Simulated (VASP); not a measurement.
HfH2F2: relaxation of cell and atoms with PBE

The system is HfH2F2.

```
CELL_PARAMETERS angstrom
-1.81469 1.81469 4.16338
1.81469 -1.81469 4.16338
1.81469 1.81469 -4.16338
ATOMIC_POSITIONS crystal
Hf 0.00000 0.00000 0.00000
H 0.75000 0.25000 0.50000
H 0.25000 0.75000 0.50000
F 0.38000 0.38000 0.00000
F 0.62000 0.62000 0.00000
```

The cell was generated, and may not be a known phase.

```yaml
Program: VASP 6.6.1
Task: relaxation of cell and atoms
Functional: PBE
Potentials_or_basis: VASP PAW PBE potentials, release 64 (Hf_pv, H, F)
Cutoff: 600 eV
k_mesh: 6 × 6 × 6
Occupations: gaussian, width 0.1 eV
Spin: no spin polarisation
Dipole_correction: no
Further_INCAR_settings: ALGO = Normal; EDIFF = 1e-07; IBRION = 2; EDIFFG = -0.04; NSW = 90; ISIF = 3
```

```
Relaxed volume                        : 11.39 Å³/atom
Relaxed cell                          : a = 4.304 Å, b = 4.304 Å, c = 4.304 Å, α = 119.34°, β = 119.34°, γ = 91.14°
Space group after relaxing (to 0.1 Å) : I4/mmm (No. 139)
Energy gained by relaxing             : 664.5 meV/atom
Ionic steps                           : 35
Pressure after relaxing               : -0.3 GPa
Largest force after relaxing          : 0.034 eV/Å
Band gap on the k mesh                : zero (bands 13 and 14 overlap by 0.83 eV)
```

Forces on the atoms (eV/Å):
```
Hf   0.000  0.000  0.000
H    0.000  0.000  0.000
H    0.000  0.000  0.000
F    0.000  0.000  0.034
F    0.000  0.000 -0.034
```

Step by step:
```
step  energy change (eV)  largest force (eV/Å)  pressure (GPa)  volume (Å³)
   1              0.0000                1.8167          -13.40        54.84
   2             -0.6164                0.0276           -6.26        47.86
   3             -0.6451                0.3519           -3.49        46.33
   4             -0.6454                0.3855           -3.16        46.17
   5             -0.7050                0.2980            1.34        44.30
   6             -0.7072                0.4652            2.40        43.93
   7             -0.7856                0.8661            2.77        43.65
   8             -1.1849                2.1346            5.43        42.54
   9             -1.3356                4.2949           44.71        39.10
  10             -1.5328                3.8602           14.47        41.16
  11             -1.6105                4.5419           25.54        40.19
  12             -1.5690                4.6742           30.74        39.84
  13             -1.5878                4.6411           28.90        39.96
  14             -1.5913                4.6257           29.15        39.96
  15             -1.6006                4.5765           29.98        39.95
  16             -1.6137                4.4615           31.70        39.92
  17             -1.6141                4.1568           35.65        39.86
  18             -1.6179                4.2832           34.11        39.88
  19             -1.6340                4.2145           33.94        39.92
  20             -1.6812                4.0109           33.43        40.03
  21             -1.7712                3.6193           32.45        40.26
  22             -1.9345                2.8927           30.71        40.71
  23             -2.2019                1.6342           27.91        41.62
  24             -2.5464                0.3240           24.64        43.48
  25             -2.6500                3.5924           25.00        47.35
  26             -2.9784                2.2720           14.40        49.98
  27             -3.1823                0.6922            2.33        54.10
  28             -3.1875                0.4590            0.62        54.84
  29             -3.2165                0.4567            0.59        55.07
  30             -3.2838                0.4361            0.62        55.78
  31             -3.3089                0.2892            1.23        57.12
  32             -3.3191                0.3647            0.93        56.63
  33             -3.3191                0.3586            0.95        56.68
  34             -3.3220                0.1001           -0.83        57.05
  35             -3.3226                0.0344           -0.32        56.94
```

Final structure:
```
CELL_PARAMETERS angstrom
-2.17351 2.17351 3.01322
2.17351 -2.17351 3.01322
2.17351 2.17351 -3.01322
ATOMIC_POSITIONS crystal
Hf 0.00000 0.00000 0.00000
H 0.75000 0.25000 0.50000
H 0.25000 0.75000 0.50000
F 0.31810 0.31810 0.00000
F 0.68190 0.68190 0.00000
```

Levels at points of the mesh, in eV from the Fermi level:
```
           k point  band 9  band 10  band 11  band 12  band 13  band 14  band 15  band 16  band 17
(0.00, 0.00, 0.00)   -5.29    -5.29    -5.03    -3.89    -0.73    -0.14     0.78     2.60     2.60
(0.50, 0.00, 0.00)   -5.97    -5.82    -5.18    -1.92    -1.29     1.05     1.06     1.31     2.33
(0.50, 0.50, 0.00)   -5.23    -5.06    -3.87    -0.63     0.15     0.20     1.25     1.46     2.14
(0.50, 0.50, 0.50)   -5.20    -5.20    -3.94    -3.67    -1.95    -0.68     1.38     2.38     2.38
```

Wall time 32 min on 1 thread of Intel Xeon 8259CL (shared host), peak memory 0.29 GiB.

Caveat: spin-orbit coupling is left out, which moves the levels of the heavy elements.
